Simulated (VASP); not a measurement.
Input of a VASP 6.6.1 run:

File INCAR:

```
SYSTEM = K2Li2C
  PREC = Accurate
  ENCUT = 520
  EDIFF = 1E-6
  ISMEAR = 0
  SIGMA = 0.1
  LREAL = .False.
  LASPH = .True.
  NELM = 150
  ALGO = Normal
  ISIF = 2
  LWAVE = .False.
  LCHARG = .False.
  ISPIN = 2
  MAGMOM = 0 0 0 0 1
  LORBIT = 11
  GGA = PE
  NBANDS = 26
```

KPOINTS

```
regular mesh
0
Gamma
  6 6 4
  0 0 0
```

File POSCAR:

```
K2Li2C
1.0
    5.1167901500      0.0000000000      0.0000000000
   -2.5583950700      4.4312702500      0.0000000000
    0.0000000000      0.0000000000      4.7789612600
K Li C
2 2 1
Direct
    0.3333333300      0.6666666700      0.0000000000
    0.6666666700      0.3333333300      0.0000000000
    0.0000000000      0.0000000000      0.7026182600
    0.0000000000      0.0000000000      0.2973817400
    0.0000000000      0.0000000000      0.0000000000
```

Potentials or basis: VASP PAW PBE potentials, release 64 (K_sv, Li_sv, C).

Run with:

```sh
$ cat potpaw_PBE.64/K_sv/POTCAR potpaw_PBE.64/Li_sv/POTCAR potpaw_PBE.64/C/POTCAR > POTCAR
$ mpirun -np 1 vasp_std > vasp.out
```

Question: Predict the largest force.

Answer: 7.657 eV/Å.

Question: Estimate the band gap on the k mesh.

Answer: 0.03 eV (least direct gap 0.17 eV).

Forces on the atoms (eV/Å):
```
K    0.000  0.000  0.000
K    0.000  0.000  0.000
Li   0.000  0.000 -7.657
Li   0.000  0.000  7.657
C    0.000  0.000  0.000
```

Caveat: atoms lie so close that the PAW spheres overlap strongly, which falsifies energies and pressures; forces of over 1 eV/Å act on the atoms, so gaps and moduli don't describe the material at rest. A k mesh can miss the band edges.

The PBE single point behind this (5 atoms in its input) took 91 s of wall time on one MPI rank of Intel Xeon 6975P-C (Granite Rapids). The host was shared, so the time is rough.
